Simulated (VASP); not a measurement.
# SiGe2 (Fm-3m) in VASP: notebook

Runs on SiGe2. Level: PBE. Tasks: single point, relaxation of cell and atoms.

All numbers are computed with VASP 6.6.1; they aren't measurements. Logs are shortened: lines on timing, memory, paths and dates and some standing lists are left out, and cuts for length are marked.

**1. The cell of the first run**

The structure is cubic, space group Fm-3m (No. 225). The conventional cell has a = 6.214 Å, b = 6.214 Å, c = 6.214 Å, α = 90.00°, β = 90.00°, γ = 90.00°. Si (site symmetry m-3m) has 8 Ge at 2.69 Å within 3.5 Å. Ge (site symmetry -43m) has 4 Si at 2.69 Å and 6 Ge at 3.11 Å within 3.5 Å.

**2. Single point, PBE**

Input file INCAR:

```
SYSTEM = SiGe2
PREC     = Accurate       ! precision mode
ENCUT    = 520            ! plane-wave cutoff, eV
EDIFF    = 1E-7           ! SCF threshold, eV
ISMEAR   = 0              ! smearing method
SIGMA    = 0.1            ! smearing width, eV
LREAL    = .FALSE.        ! projectors in reciprocal space
LASPH    = .TRUE.         ! aspherical terms in the spheres
NELM     = 80             ! most SCF steps
ALGO     = Normal         ! electronic algorithm
ISIF     = 2              ! what is computed and relaxed
LWAVE    = .FALSE.        ! write WAVECAR
LCHARG   = .TRUE.         ! write CHGCAR
GGA      = PE             ! functional
LELF     = .TRUE.         ! ELF
LVHAR    = .TRUE.       
NBANDS   = 23             ! bands
```

Input file KPOINTS:

```
Automatic mesh
0
G
  6 6 6
  0 0 0
```

Input file POSCAR:

```
SiGe2
1.0
    0.0000000000      3.1071596709      3.1071596709
    3.1071596709      0.0000000000      3.1071596709
    3.1071596709      3.1071596709      0.0000000000
Si Ge
1 2
Direct
    0.0000000000      0.0000000000      0.0000000000
    0.7500000000      0.7500000000      0.7500000000
    0.2500000000      0.2500000000      0.2500000000
```

Potentials or basis: VASP PAW PBE potentials, release 64 (Si, Ge_d).

Command:

```console
> cat potpaw_PBE.64/Si/POTCAR potpaw_PBE.64/Ge_d/POTCAR > POTCAR
> mpirun -np 1 vasp_std > vasp.out
```

OUTCAR:

```text
SYSTEM = SiGe2
   PREC = Accurate
   ENCUT = 520
   EDIFF = 1E-7
   ISMEAR = 0
   LREAL = .FALSE.
   LASPH = .TRUE.
   NELM = 80
   ISIF = 2
   GGA = PE

 ion  position               nearest neighbor table
   1  0.000  0.000  0.000-   2 2.69   2 2.69   2 2.69   2 2.69   3 2.69   3 2.69   3 2.69   3 2.69

   2  0.750  0.750  0.750-   1 2.69   1 2.69   1 2.69   1 2.69
   3  0.250  0.250  0.250-   1 2.69   1 2.69   1 2.69   1 2.69

  LATTYP: Found a face centered cubic cell.
 ALAT       =     6.2143193418

  Lattice vectors:

 A1 = (   0.0000000000,   3.1071596709,   3.1071596709)
 A2 = (   3.1071596709,   0.0000000000,   3.1071596709)
 A3 = (   3.1071596709,   3.1071596709,   0.0000000000)

Analysis of symmetry for initial positions (statically):
=====================================================================
 Subroutine PRICEL returns:
 Original cell was already a primitive cell.

 Routine SETGRP: Setting up the symmetry group for a
 face centered cubic supercell.

 Subroutine GETGRP returns: Found 48 space group operations
 (whereof 48 operations were pure point group operations)
 out of a pool of 48 trial point group operations.

The static configuration has the point symmetry O_h .

Analysis of symmetry for dynamics (positions and initial velocities):
=====================================================================
 Subroutine PRICEL returns:
 Original cell was already a primitive cell.

 Routine SETGRP: Setting up the symmetry group for a
 face centered cubic supercell.

 Subroutine GETGRP returns: Found 48 space group operations
 (whereof 48 operations were pure point group operations)
 out of a pool of 48 trial point group operations.

The dynamic configuration has the point symmetry O_h .

 Subroutine INISYM returns: Found 48 space group operations
 (whereof 48 operations are pure point group operations),
 and found     1 'primitive' translations

----------------------------------------------------------------------------------------

                                     Primitive cell

  volume of cell :      59.9958

  direct lattice vectors                    reciprocal lattice vectors
     0.000000000  3.107159671  3.107159671    -0.160918669  0.160918669  0.160918669
     3.107159671  0.000000000  3.107159671     0.160918669 -0.160918669  0.160918669
     3.107159671  3.107159671  0.000000000     0.160918669  0.160918669 -0.160918669

  length of vectors
     4.394187347  4.394187347  4.394187347     0.278719311  0.278719311  0.278719311

  position of ions in fractional coordinates (direct lattice)
     0.000000000  0.000000000  0.000000000
     0.750000000  0.750000000  0.750000000
     0.250000000  0.250000000  0.250000000

  ion indices of the primitive-cell ions
   primitive index   ion index
                 1           1
                 2           2
                 3           3

----------------------------------------------------------------------------------------

 KPOINTS: Automatic mesh

Automatic generation of k-mesh.
 Grid dimensions read from file:
 generate k-points for:    6    6    6

 Generating k-lattice:

  Cartesian coordinates                     Fractional coordinates (reciprocal lattice)
    -0.026819778  0.026819778  0.026819778     0.166666667  0.000000000  0.000000000
     0.026819778 -0.026819778  0.026819778     0.000000000  0.166666667  0.000000000
     0.026819778  0.026819778 -0.026819778     0.000000000  0.000000000  0.166666667

  Length of vectors
     0.046453219  0.046453219  0.046453219

  Shift w.r.t. Gamma in fractional coordinates (k-lattice)
     0.000000000  0.000000000  0.000000000

 Subroutine IBZKPT returns following result:
 ===========================================

 Found     16 irreducible k-points:

 Following reciprocal coordinates:
            Coordinates               Weight
  0.000000  0.000000  0.000000      1.000000
  0.166667  0.000000  0.000000      8.000000
  0.333333  0.000000  0.000000      8.000000
  0.500000  0.000000  0.000000      4.000000
  0.166667  0.166667  0.000000      6.000000
  0.333333  0.166667  0.000000     24.000000
[... 8 lines left out ...]
 -0.333333  0.333333  0.166667     24.000000
 -0.333333  0.500000  0.166667     12.000000
   k-points           NKPTS =     16   k-points in BZ     NKDIM =     16   number of bands    NBANDS=     23
   number of dos      NEDOS =    301   number of ions     NIONS =      3
   total plane-waves  NPLWV =  46656
   dimension x,y,z NGX =    36 NGY =   36 NGZ =   36
   dimension x,y,z NGXF=    72 NGYF=   72 NGZF=   72
   ions per type =               1   2
   NGX,Y,Z   is equivalent  to a cutoff of  13.62, 13.62, 13.62 a.u.
   NGXF,Y,Z  is equivalent  to a cutoff of  27.24, 27.24, 27.24 a.u.
 SYSTEM =  SiGe2
   PREC   = accura    normal or accurate (medium, high low for compatibility)
   ISTART =      0    job   : 0-new  1-cont  2-samecut
   ICHARG =      2    charge: 1-file 2-atom 10-const
   ISPIN  =      1    spin polarized calculation?
   LNONCOLLINEAR =      F non collinear calculations
   LSORBIT =      F    spin-orbit coupling
   LASPH  =      T    aspherical Exc in radial PAW
   ENCUT  =  520.0 eV  38.22 Ry    6.18 a.u.   8.17  8.17  8.17*2*pi/ulx,y,z
   NELM   =     80;   NELMIN=  2; NELMDL= -5     # of ELM steps
   EDIFF  = 0.1E-06   stopping-criterion for ELM
   LREAL  =      F    real-space projection
   EDIFFG = 0.1E-05   stopping-criterion for IOM
   NSW    =      0    number of steps for IOM
   IBRION =     -1    ionic relax: 0-MD 1-quasi-New 2-CG
   NFREE  =      0    steps in history (QN), initial steepest desc. (CG)
   ISIF   =      2    stress and relaxation
   ISYM   =      2    0-nonsym 1-usesym 2-fastsym
   POTIM  = 0.5000    time-step for ionic-motion
   TEBEG  =    0.0;   TEEND  =   0.0 temperature during run
   PSTRESS=    0.0 pullay stress
   NELECT =      32.0000    total number of electrons
   NUPDOWN=      -1.0000    fix difference up-down
   EMIN   =  10.00;   EMAX   =-10.00  energy-range for DOS
   EFERMI =   0.00;   METHOD = LEGACY
   ISMEAR =     0;   SIGMA  =   0.10  broadening in eV -4-tet -1-fermi 0-gaus
   EFERMI_NEDOS =   21; number of points for ismear=-14 and -15
   IALGO  =     38    algorithm
   IMIX   =      4    mixing-type and parameters
     AMIX     =   0.40;   BMIX     =  1.00
     AMIX_MAG =   1.60;   BMIX_MAG =  1.00
  volume/ion in A,a.u.               =      20.00       134.96
  Fermi-wavevector in a.u.,A,eV,Ry     =   1.327653  2.508900 23.982480  1.762663
  Thomas-Fermi vector in A             =   2.456949
   LORBIT       =      0    0 simple, 1 ext, 2 COOP (PROOUT), +10 PAW based schemes
   GGA     = PE    functional components
   LHFCALC =     F    Hartree Fock is set to
   AEXX    =    0.0000 exact exchange contribution
   IVDW    =     0    specifies the selected vdW correction
   LEPSILON=     F    determine dielectric tensor
   LRPA    =     F    only Hartree local field effects (RPA)
 non-spin polarized calculation
 Gauss-broadening in eV      SIGMA  =   0.10
  energy-cutoff  :      520.00
  volume of cell :       60.00
 maximum number of plane-waves:      1639
 NGX is ok and might be reduce to    36

 number of electron      31.9999990 magnetization

 Free energy of the ion-electron system (eV)
  ---------------------------------------------------
  ext. energy  EPLUGINS =         0.00000000
  ---------------------------------------------------
  free energy    TOTEN  =       -13.24574796 eV

  energy without entropy =      -13.23233762  energy(sigma->0) =      -13.23904279

 E-fermi :   6.1217     XC(G=0): -10.4142

 val. band max:        6.1189189657   @ k =   0.3333   0.1667   0.0000
 cond. band min:       6.1458270261   @ k =   0.3333   0.0000   0.0000
 fundamental gap:      0.0269080603
 Fermi energy:         6.1216634593

 k-point     1 :       0.0000    0.0000    0.0000
  band No.  band energies     occupation
      1     -18.5064      2.00000
      2     -18.5064      2.00000
      3     -18.4853      2.00000
      4     -18.4853      2.00000
      5     -18.4853      2.00000
      6     -18.4401      2.00000
[... 15 lines left out ...]
     22      10.2884      0.00000
     23      11.7162      0.00000

 k-point     2 :       0.1667    0.0000    0.0000
  band No.  band energies     occupation
      1     -18.4997      2.00000
      2     -18.4997      2.00000
      3     -18.4825      2.00000
      4     -18.4818      2.00000
      5     -18.4818      2.00000
      6     -18.4429      2.00000
[... 15 lines left out ...]
     22      10.0473      0.00000
     23      13.5765      0.00000

 k-point     3 :       0.3333    0.0000    0.0000
  band No.  band energies     occupation
      1     -18.4815      2.00000
      2     -18.4815      2.00000
      3     -18.4747      2.00000
      4     -18.4727      2.00000
      5     -18.4727      2.00000
      6     -18.4507      2.00000
[... 15 lines left out ...]
     22      12.4468      0.00000
     23      15.1735      0.00000

 k-point     4 :       0.5000    0.0000    0.0000
  band No.  band energies     occupation
      1     -18.4663      2.00000
      2     -18.4634      2.00000
      3     -18.4634      2.00000
      4     -18.4596      2.00000
      5     -18.4596      2.00000
      6     -18.4590      2.00000
[... 15 lines left out ...]
     22      12.2727      0.00000
     23      13.6050      0.00000

 k-point     5 :       0.1667    0.1667    0.0000
  band No.  band energies     occupation
      1     -18.5055      2.00000
      2     -18.4909      2.00000
      3     -18.4864      2.00000
      4     -18.4785      2.00000
      5     -18.4785      2.00000
      6     -18.4453      2.00000
[... 15 lines left out ...]
     22      11.1104      0.00000
     23      12.1182      0.00000

 k-point     6 :       0.3333    0.1667    0.0000
  band No.  band energies     occupation
      1     -18.4981      2.00000
      2     -18.4844      2.00000
      3     -18.4725      2.00000
      4     -18.4706      2.00000
      5     -18.4704      2.00000
      6     -18.4520      2.00000
[... 15 lines left out ...]
     22      11.9207      0.00000
     23      14.0799      0.00000

 k-point     7 :       0.5000    0.1667    0.0000
  band No.  band energies     occupation
      1     -18.4798      2.00000
      2     -18.4761      2.00000
      3     -18.4638      2.00000
      4     -18.4628      2.00000
      5     -18.4621      2.00000
      6     -18.4597      2.00000
[... 145 lines left out ...]
     22      14.3319      0.00000
     23      14.4841      0.00000

 k-point    13 :       0.5000    0.5000    0.0000
  band No.  band energies     occupation
      1     -18.5026      2.00000
      2     -18.4908      2.00000
      3     -18.4721      2.00000
      4     -18.4609      2.00000
      5     -18.4609      2.00000
      6     -18.4582      2.00000
[... 15 lines left out ...]
     22      12.7027      0.00000
     23      14.8363      0.00000

 k-point    14 :       0.5000    0.3333    0.1667
  band No.  band energies     occupation
      1     -18.4930      2.00000
      2     -18.4824      2.00000
      3     -18.4664      2.00000
      4     -18.4619      2.00000
      5     -18.4606      2.00000
      6     -18.4598      2.00000
[... 15 lines left out ...]
     22      13.5890      0.00000
     23      13.8846      0.00000

 k-point    15 :      -0.3333    0.3333    0.1667
  band No.  band energies     occupation
      1     -18.4797      2.00000
      2     -18.4796      2.00000
      3     -18.4766      2.00000
      4     -18.4713      2.00000
      5     -18.4601      2.00000
      6     -18.4600      2.00000
[... 15 lines left out ...]
     22      12.9054      0.00000
     23      15.3041      0.00000

 k-point    16 :      -0.3333    0.5000    0.1667
  band No.  band energies     occupation
      1     -18.4918      2.00000
      2     -18.4838      2.00000
      3     -18.4768      2.00000
      4     -18.4680      2.00000
      5     -18.4602      2.00000
      6     -18.4589      2.00000
[... 15 lines left out ...]
     22      12.6891      0.00000
     23      15.3336      0.00000

------------------------ aborting loop because EDIFF is reached ----------------------------------------

  FORCE on cell =-STRESS in cart. coord.  units (eV):
  Direction    XX          YY          ZZ          XY          YZ          ZX
  --------------------------------------------------------------------------------------
  -------------------------------------------------------------------------------------
  Total        0.1775364      0.1775364      0.1775364      0.0000000     -0.0000000      0.0000000
  in kB        4.7410787      4.7410787      4.7410787      0.0000000     -0.0000000      0.0000000
  external PRESSURE =       4.7410787 kB  Pullay stress =       0.0000000 kB

 VOLUME and BASIS-vectors are now :
 -----------------------------------------------------------------------------
  energy-cutoff  :      520.00
  volume of cell :       60.00
      direct lattice vectors                 reciprocal lattice vectors
     0.000000000  3.107159671  3.107159671    -0.160918669  0.160918669  0.160918669
     3.107159671  0.000000000  3.107159671     0.160918669 -0.160918669  0.160918669
     3.107159671  3.107159671  0.000000000     0.160918669  0.160918669 -0.160918669

 POSITION                                       TOTAL-FORCE (eV/Angst)
 -----------------------------------------------------------------------------------
      0.00000      0.00000      0.00000        -0.000000     -0.000000     -0.000000
      4.66074      4.66074      4.66074        -0.000000     -0.000000     -0.000000
      1.55358      1.55358      1.55358         0.000000      0.000000      0.000000
 -----------------------------------------------------------------------------------
    total drift:                                0.000000      0.000000      0.000000

  FREE ENERGIE OF THE ION-ELECTRON SYSTEM (eV)
  ---------------------------------------------------
  free  energy   TOTEN  =       -13.2457479619 eV

  energy  without entropy=      -13.2323376165  energy(sigma->0) =      -13.23904279
```

It took 24 s on 1 thread of Intel Xeon Platinum 8375C at 2.90GHz (Ice Lake), shared host; peak memory 0.2 GiB.

What came out:

```
Free energy            : -13.2457 eV
Pressure               : 0.5 GPa
Band gap on the k mesh : zero (bands 16 and 17 overlap by 1.79 eV)
```

Levels at points of the mesh, in eV from the Fermi level:
| k point | band 12 | band 13 | band 14 | band 15 | band 16 | band 17 | band 18 | band 19 | band 20 | band 21 |
| --- | --- | --- | --- | --- | --- | --- | --- | --- | --- | --- |
| (0.00, 0.00, 0.00) | -4.38 | -1.47 | -1.47 | -1.47 | -1.21 | -0.92 | -0.92 | -0.92 | 4.17 | 4.17 |
| (0.50, 0.00, 0.00) | -9.46 | -4.26 | -2.64 | -2.64 | -0.55 | -0.55 | 0.14 | 5.19 | 5.85 | 5.85 |
| (0.50, 0.50, 0.00) | -8.66 | -6.95 | -4.52 | -4.52 | -1.09 | 4.26 | 4.26 | 5.03 | 6.52 | 6.52 |

[end of part 1 of 2]

The gap in the log of VASP goes by the Fermi energy; the results here count the filled bands.